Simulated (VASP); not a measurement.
Wanted: the native input for a VASP 6.6.1 run.

```
Task                   : single point
Functional             : PBE
Potentials or basis    : VASP PAW PBE potentials, release 64 (Ta_pv, Nb_sv, O)
Cutoff                 : 600 eV
k mesh                 : 6 × 6 × 2
Occupations            : gaussian, width 0.1 eV
Spin                   : no spin polarisation
Dipole correction      : no
Further INCAR settings : ALGO = Normal; EDIFF = 1e-06; NBANDS = 38
```

The structure of Ta2NbO4 lies in POSCAR:

```
Ta2NbO4
1.0
    2.9296729961      0.0000000000      0.0000000000
   -1.4648364981      2.5371712394      0.0000000000
    0.0000000000      0.0000000000     11.4918125925
Ta Nb O
2 1 4
Direct
    0.3333333333      0.6666666667      0.7329557283
    0.6666666667      0.3333333333      0.2670442717
    0.0000000000      0.0000000000      0.0000000000
    0.6666666667      0.3333333333      0.6306692084
    0.6666666667      0.3333333333      0.8609182635
    0.3333333333      0.6666666667      0.1390817365
    0.3333333333      0.6666666667      0.3693307916
```

One way to write it, as run:

INCAR

```
PREC     = Accurate       # precision mode
ENCUT    = 600            # plane-wave cutoff, eV
EDIFF    = 1E-6           # SCF threshold, eV
ISMEAR   = 0              # smearing method
SIGMA    = 0.1            # smearing width, eV
LREAL    = F              # projectors in reciprocal space
LASPH    = T              # aspherical terms in the spheres
NELM     = 120            # most SCF steps
ALGO     = Normal         # electronic algorithm
ISIF     = 2              # what is computed and relaxed
LWAVE    = F              # write WAVECAR
LCHARG   = T              # write CHGCAR
GGA      = PE             # functional
LELF     = T              # ELF
LVHAR    = T            
NBANDS   = 38             # bands
GGA_COMPAT= F
```

KPOINTS

```
regular mesh
0
Gamma
  6 6 2
```

Potentials or basis: VASP PAW PBE potentials, release 64 (Ta_pv, Nb_sv, O).

Run with:

```sh
$ cat potpaw_PBE.64/Ta_pv/POTCAR potpaw_PBE.64/Nb_sv/POTCAR potpaw_PBE.64/O/POTCAR > POTCAR
$ mpirun -np 1 vasp_std > vasp.out
```

Results of the run:

* Pressure: 0.3 GPa
* Largest force: 0.114 eV/Å
* Band gap on the k mesh: zero (an odd number of electrons rules out a gap without spin polarisation)

Caveat: the k points lie up to 0.41 Å⁻¹ apart, too coarse for converged energies and pressures of a metal; spin-orbit coupling is left out, which moves the levels of the heavy elements; an odd number of electrons without spin polarisation forces a metal; a magnetic or distorted state may lie lower.

Wall time 49 s on 1 thread of Intel Xeon 8481C, on a shared host, peak memory 0.25 GiB.
